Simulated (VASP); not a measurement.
A run of VASP 6.6.1:

The input INCAR:

```
ALGO     = Normal         # electronic algorithm
EDIFF    = 1E-6           # SCF threshold, eV
ENCUT    = 500            # plane-wave cutoff, eV
GGA      = RP             # functional
GGA_COMPAT= False        
ISIF     = 2              # what is computed and relaxed
ISMEAR   = 0              # smearing method
LASPH    = True           # aspherical terms in the spheres
LCHARG   = False          # write CHGCAR
LREAL    = False          # projectors in reciprocal space
LWAVE    = False          # write WAVECAR
NBANDS   = 20             # bands
NELM     = 120            # most SCF steps
PREC     = Accurate       # precision mode
SIGMA    = 0.1            # smearing width, eV
```

Contents of KPOINTS:

```
k-points
0
Gamma
  18 18 18
```

Contents of POSCAR:

```
ScMo
1.0
    0.0000000000      2.7441505289      2.7441505289
    2.7441505289      0.0000000000      2.7441505289
    2.7441505289      2.7441505289      0.0000000000
Sc Mo
1 1
Direct
    0.0000000000      0.0000000000      0.0000000000
    0.5000000000      0.5000000000      0.5000000000
```

Potentials or basis: VASP PAW PBE potentials, release 64 (Sc_sv, Mo_sv).

The run is started by

```sh
$ cat potpaw_PBE.64/Sc_sv/POTCAR potpaw_PBE.64/Mo_sv/POTCAR > POTCAR
$ mpirun -np 1 vasp_std > vasp.out
```

Hardware: 1 thread of Intel Xeon 8481C (shared host).

Question: Estimate the wall time of this run.

Answer: Wall time 110 s on 1 thread of Intel Xeon 8481C (shared host), peak memory 0.28 GiB. Counts: scf iterations 13, k points 195.
